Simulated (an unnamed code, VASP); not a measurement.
**CsPbCl3: VASP beside the unnamed code**

File INCAR:

```
SYSTEM = CsPbCl3
  PREC = Accurate
  ENCUT = 520
  EDIFF = 1E-6
  ISMEAR = 0
  SIGMA = 0.05
  LREAL = .FALSE.
  LASPH = .TRUE.
  NELM = 80
  ALGO = Normal
  ISIF = 2
  LWAVE = .FALSE.
  LCHARG = .TRUE.
  GGA = PS
  LELF = .TRUE.
  LVHAR = .TRUE.
  NBANDS = 30
```

KPOINTS

```
Automatic mesh
0
G
  6 6 6
  0 0 0
```

Contents of POSCAR:

```
CsPbCl3
1.0
    3.9732055433      2.3344787292      3.2724692790
   -3.9732055433      2.3344787292      3.2724692790
    0.0000000000     -4.5473151407      3.1864468557
Cs Pb Cl
1 1 3
Direct
    0.5000000000      0.5000000000      0.5000000000
    0.0000000000      0.0000000000      0.0000000000
    0.5000000000      0.0001652038      0.9998347962
    0.0001652038      0.9998347962      0.5000000000
    0.9998347962      0.5000000000      0.0001652038
```

Input for the unnamed code:

```yaml
crystal:
  lattice:
    - [3.9732055433, 2.3344787292, 3.272469279]
    - [-3.9732055433, 2.3344787292, 3.272469279]
    - [0.0, -4.5473151407, 3.1864468557]
  atoms:
    - { symbol: Cs, position: [0.5, 0.5, 0.5] }
    - { symbol: Pb, position: [0.0, 0.0, 0.0] }
    - { symbol: Cl, position: [0.5, 0.0001652038, 0.9998347962] }
    - { symbol: Cl, position: [0.0001652038, 0.9998347962, 0.5] }
    - { symbol: Cl, position: [0.9998347962, 0.5, 0.0001652038] }
basis:
  ecutwfc: 420
kpoints:
  mp_grid: { grid: [6, 6, 6] }
hamiltonian:
  xc: pbesol
scf:
  occupations: { method: gaussian, width: 0.05 }
output:
  forces: true
  stress: true
  eigenvalues: true
```

Change from the starting cell: strain +0.0250 x Voigt [0, 0, 0, 1, 0, 0], atoms carried along.

Alike in both runs: task single point; functional PBEsol; k mesh 6 × 6 × 6; occupations gaussian, width 0.05 eV; no spin polarisation.

|  | VASP | unnamed code |
| --- | --- | --- |
| version | VASP 6.6.1 | unnamed code |
| potentials or method | VASP PAW PBE potentials, release 64 (Cs_sv, Pb_d, Cl) | scalar-relativistic, plane waves, PAW |
| plane-wave cutoff (eV) | 520 | 420 |
| valence electrons in the cell | 44 | 44 |

The unnamed code gave:

* gap on the k mesh at the Fermi level (eV): 1.76
* least direct gap on the mesh (eV): 1.76
* pressure (GPa): 0.0
* traceless stress, the component that is largest in VASP (GPa): -0.48

Task: Estimate VASP's values.

Result: gap on the k mesh at the Fermi level (eV): 1.77; least direct gap on the mesh (eV): 1.77; pressure (GPa): 0.0; traceless stress, the component that is largest in VASP (GPa): -0.48.

VASP's potentials were made for PBE, not for PBEsol. With one functional, cell and mesh, what is left measures potentials, basis and numerics.

Neither program's run includes spin-orbit coupling.

Time and hardware:

- unnamed code: 51 s of wall time on 1 thread of an Intel Xeon at 2.5 GHz (Skylake/Cascade Lake), started by `dft run input.yaml --threads 1 --pin off --max-ram 2560MiB --backend cpu --events-out ev --progress --plain --runs-dir out`.

Each time is that of a single run on a host shared with other jobs, which can slow it. A time includes anything else that the run computed. The unnamed code was a development build. These times show the scale of the cost.
